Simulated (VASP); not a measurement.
# TaS2: single point with PBE

System: TaS2, a slab with vacuum.

```xyz
3
Lattice="3.3376 0.0000 0.0000 -1.6688 2.8905 0.0000 0.0000 0.0000 18.1014" Properties=species:S:1:pos:R:3 pbc="T T T"
Ta   -0.0055    1.9192    9.0496
S     0.0318    0.0245   10.6119
S     0.0161   -0.0425    7.4952
```

```json
{
 "Program": "VASP 6.6.1",
 "Task": "single point",
 "Functional": "PBE",
 "Potentials or basis": "VASP PAW PBE potentials, release 64 (Ta_pv, S)",
 "Cutoff": "400 eV",
 "k mesh": "11 × 11 × 1",
 "Occupations": "fermi-dirac, width 0.02 eV",
 "Spin": "no spin polarisation",
 "Dipole correction": "no",
 "Further INCAR settings": "ALGO = Normal; EDIFF = 1e-06; NBANDS = 18; NELMDL = -8"
}
```

* Largest force: 0.422 eV/Å
* Band gap on the k mesh: zero (an odd number of electrons rules out a gap without spin polarisation)

Forces in eV/Å, atoms in the order of the input:
```
Ta   0.413 -0.009  0.085
S   -0.238 -0.185  0.067
S   -0.175  0.195 -0.151
```

Levels at points of the mesh, in eV from the Fermi level:
| k point | band 9 | band 10 | band 11 | band 12 | band 13 | band 14 | band 15 | band 16 |
| --- | --- | --- | --- | --- | --- | --- | --- | --- |
| (0.00, 0.00, 0.00) | -1.51 | -1.42 | -1.18 | 1.06 | 3.08 | 3.33 | 3.35 | 3.49 |

Wall time 4.6 min on 1 thread of Intel(R) Xeon(R) Processor (Emerald Rapids), on a shared host, peak memory 0.31 GiB.

Caveat: there is no dipole correction, which matters where the two faces differ; spin-orbit coupling is left out, which moves the levels of the heavy elements; an odd number of electrons without spin polarisation forces a metal; a magnetic or distorted state may lie lower.
